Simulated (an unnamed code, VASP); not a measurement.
## One calculation of ZrHCl4, two programs

```
Zr H Cl
1.0
     4.36739    0.00000    0.00000
     0.00000    4.36739    0.00000
     0.00000    0.00000    6.51091
Zr H Cl
1 1 4
Cartesian
  0.0000 0.0000 0.0000
  2.1837 2.1837 3.2555
  2.1837 0.0000 4.9926
  0.0000 2.1837 1.5183
  2.1837 0.0000 1.5183
  0.0000 2.1837 4.9926
```

Change from the starting cell: species swapped into the Na4TeSe type (P4/mmm, No. 123).

Alike in both runs: functional PBE; k mesh 4 × 4 × 4; occupations gaussian, width 0.1 eV; no spin polarisation.

The unnamed code relaxed the structure, and its values are those at the end. VASP's run is a single point on that final structure, the one shown.

|  | VASP | unnamed code |
| --- | --- | --- |
| version | VASP 6.6.1 | unnamed code |
| potentials or method | VASP PAW PBE potentials, release 64 (Zr_sv, H, Cl) | scalar-relativistic, plane waves, PAW |
| plane-wave cutoff (eV) | 520 | 420 |
| valence electrons in the cell | 41 | 41 |

```tsv
	VASP	unnamed code	unnamed code less VASP
gap on the k mesh at the Fermi level (eV)	none	none	-
pressure (GPa)	-0.1	0.0	+0.10
rms of the force components (eV/Å)	0.006	0.004	-0.0013
```

A gap of «none» marks a metal or a gap that the smearing closes.

Cost of the runs:

- unnamed code: 28 s of wall time on 1 thread of an Arm Neoverse V2, started by `dft run input.yaml --threads 1 --pin off --max-ram 2560MiB --backend cpu --events-out ev --progress --plain --runs-dir out`.

Each run was timed once on a shared host, so it is rough. The unnamed code's time covers its whole relaxation, of 6 steps. The unnamed code was a development build. These times show the scale of the cost.
